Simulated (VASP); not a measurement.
Runs of VASP 6.6.1 on CoGe3. It takes space group Pm-3m (No. 221, cubic). The conventional cell has a = 3.926 Å, b = 3.926 Å, c = 3.926 Å, α = 90.00°, β = 90.00°, γ = 90.00°. Within 3.7 Å of Ge (site symmetry 4/mmm) lie 8 Ge at 2.78 Å and 4 Co at 2.78 Å. Within 3.7 Å of Co (site symmetry m-3m) lie 12 Ge at 2.78 Å. 

```csv
task,spin,fixed moment (μB),cell,cutoff (eV),smearing,gap on the mesh (eV),pressure (GPa),moment (μB)
single point,"collinear, ferromagnetic start",-,as given,600,fermi-dirac 0.05 eV,none,0.8,(a)
relaxation of cell and atoms,off,-,relaxed,600,gaussian 0.1 eV,none,-0.1,-
single point,"collinear, ferromagnetic start",1.12,as given,520,gaussian 0.1 eV,-,1.3,1.12
single point,"collinear, ferromagnetic start",1.5,as given,520,gaussian 0.1 eV,-,2.3,1.50
```

Alike in all rows: level PBEsol; potentials or basis VASP PAW PBE potentials, release 64 (Ge_d, Co); k mesh 10 × 10 × 10.

Problem. Fill in the values left out.

Solution. (a) 0.69.

Caveats: the PAW data sets were made with another functional, which shifts forces and pressure a little; the total moment is fixed, so each spin has its own Fermi level and the state may be an excited one (at least some runs); an odd number of electrons without spin polarisation forces a metal (at least some runs); a magnetic or distorted state may lie lower (at least some runs).

A k mesh can miss the band edges, and the runs leave out spin-orbit coupling on Ge.

A gap of «none» marks levels without a gap at the run's occupations.

Wall time of the runs with 4 atoms in the input: PBEsol cell relaxation, 3.1 min; PBEsol single point (3 runs), 4.8 to 6.8 min each. They ran on one MPI rank of AMD EPYC 7R13 (Zen 3) or virtual AMD Turin. Launch command: `mpirun -np 1 vasp_std > vasp.out`. Each time covers all that its run computed. The hosts were shared with other jobs.
